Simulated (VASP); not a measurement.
PtSeS: single point with PBE+D3(BJ)

The system is PtSeS, a slab with vacuum.

```
Pt S Se
1.0
     3.47734    0.00000    0.00000
    -1.73867    3.01146    0.00000
     0.00000    0.00000   32.00000
Pt S Se
1 1 1
Direct
  0.00000 0.00000 0.50319
  0.33333 0.66667 0.54461
  0.33333 0.66667 0.45220
```

| Item | Value |
| --- | --- |
| Program | VASP 6.6.1 |
| Task | single point |
| Functional | PBE |
| Dispersion | D3(BJ) |
| Potentials or basis | VASP PAW PBE potentials, release 64 (Pt, S, Se) |
| Cutoff | 400 eV |
| k mesh | 15 × 15 × 1 |
| Occupations | gaussian, width 0.1 eV |
| Spin | no spin polarisation |

```json
{
  "Largest force": "0.034 eV/Å",
  "Band gap on the k mesh": "zero (bands 11 and 12 overlap by 0.66 eV)",
  "Dispersion energy per atom": "-0.300 eV"
}
```

Forces on the atoms (eV/Å):
```
Pt   0.000  0.000  0.032
S    0.000  0.000 -0.034
Se   0.000  0.000  0.002
```

Levels at points of the mesh, in eV from the Fermi level:
```
           k point  band 9  band 10  band 11  band 12  band 13  band 14
(0.00, 0.00, 0.00)   -1.69     0.49     0.49     0.82     0.82     3.00
```

It took 3 min on 1 thread of Intel Xeon 8481C, with other jobs on the host, peak memory 0.42 GiB.

Caveat: spin-orbit coupling is left out, which moves the levels of the heavy elements.
